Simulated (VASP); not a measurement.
Here is a VASP 6.6.1 calculation.

The input INCAR:

```
ALGO     = Normal         # electronic algorithm
EDIFF    = 1E-6           # SCF threshold, eV
ENCUT    = 520            # plane-wave cutoff, eV
GGA      = PS             # functional
GGA_COMPAT= False        
ISIF     = 2              # what is computed and relaxed
ISMEAR   = -1             # smearing method
LASPH    = True           # aspherical terms in the spheres
LCHARG   = False          # write CHGCAR
LREAL    = False          # projectors in reciprocal space
LWAVE    = False          # write WAVECAR
NBANDS   = 44             # bands
NELECT   = 68.0         
NELM     = 120            # most SCF steps
PREC     = Accurate       # precision mode
SIGMA    = 0.05           # smearing width, eV
```

Contents of KPOINTS:

```
k-points
0
Gamma
  2 2 1
```

File POSCAR:

```
K2MgTaO6
1.0
    7.9708780000      0.0000000000      0.0000000000
    0.0000000000      3.9854390000      0.0000000000
    0.0000000000      0.0000000000      3.9854390000
K Mg Ta O
2 1 1 6
Direct
    0.0103350000      0.9963840000      0.9916240000
    0.4950000000      0.9534130000      0.0507140000
    0.2664520000      0.5523900000      0.4640220000
    0.7751380000      0.5128390000      0.5170880000
    0.2394190000      0.4930490000      0.0268170000
    0.7792670000      0.5303770000      0.9161670000
    0.0100000000      0.5365510000      0.5059510000
    0.4958090000      0.5119580000      0.5166890000
    0.2555730000      0.9980080000      0.4927830000
    0.7642270000      0.9902220000      0.5058670000
```

Potentials or basis: VASP PAW PBE potentials, release 64 (K_sv, Mg, Ta_pv, O).

Command:

```console
$ cat potpaw_PBE.64/K_sv/POTCAR potpaw_PBE.64/Mg/POTCAR potpaw_PBE.64/Ta_pv/POTCAR potpaw_PBE.64/O/POTCAR > POTCAR
$ mpirun -np 1 vasp_std > vasp.out
```

(1) Predict the largest force.

Answers

(1) 12.465 eV/Å.

Caveat: the k points lie up to 1.58 Å⁻¹ apart, too coarse for converged energies, forces and pressures; the cell carries a net charge on a neutralising background, which shifts energy and pressure; the PAW data sets were made with another functional, which shifts forces and pressure a little.

The PBEsol single point behind this (10 atoms in its input) took 62 s (wall time) on one MPI rank of Intel Xeon (Emerald Rapids). The host was shared, so the time is rough.
